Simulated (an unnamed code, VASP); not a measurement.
TiO2 in VASP and in the unnamed code

```
Ti O
1.0
    -1.90893    1.90893    4.88828
     1.90893   -1.90893    4.88828
     1.90893    1.90893   -4.88828
Ti O
2 4
Cartesian
  0.0000 0.0000 0.0000
  0.0000 1.9089 2.4441
  0.0000 0.0000 2.0069
  0.0000 1.9089 4.4511
  0.0000 1.9089 0.4372
  0.0000 0.0000 7.7696
```

Alike in both runs: functional PBE; k mesh 10 × 10 × 10; occupations gaussian, width 0.02 eV; no spin polarisation; Hubbard terms Ti d U = 4.0 eV.

The unnamed code relaxed the structure, and its values are those at the end. VASP's run is a single point on that final structure, the one shown.

|  | VASP | unnamed code |
| --- | --- | --- |
| version | VASP 6.6.1 | unnamed code |
| potentials or method | VASP PAW PBE potentials, release 64 (Ti_sv, O_h) | scalar-relativistic, plane waves, PAW |
| plane-wave cutoff (eV) | 910 | 420 |
| valence electrons in the cell | 48 | 48 |

```tsv
	VASP	unnamed code	unnamed code less VASP
gap on the k mesh at the Fermi level (eV)	2.67	2.63	-0.045
least direct gap on the mesh (eV)	2.96	2.91	-0.049
rms of the force components (eV/Å)	0.070	0.000	-0.0699
```

The programs project onto different local orbitals, so the same U acts differently, and such runs can settle in different states.

Noted on VASP's run: the cutoff is under 1.25 times that of the potentials, so the pressure is a little rough.

Time and hardware:

- unnamed code: 57 s of wall time on 2 threads of an Intel Xeon Platinum 8488C (Sapphire Rapids), started by `dft run input.yaml --threads 2 --pin off --max-ram 6144MiB --backend cpu --events-out ev --progress --plain --runs-dir out`.

Each run was timed once on a shared host, so it is rough. The unnamed code's time covers its whole relaxation, of 8 steps. The unnamed code was a development build.
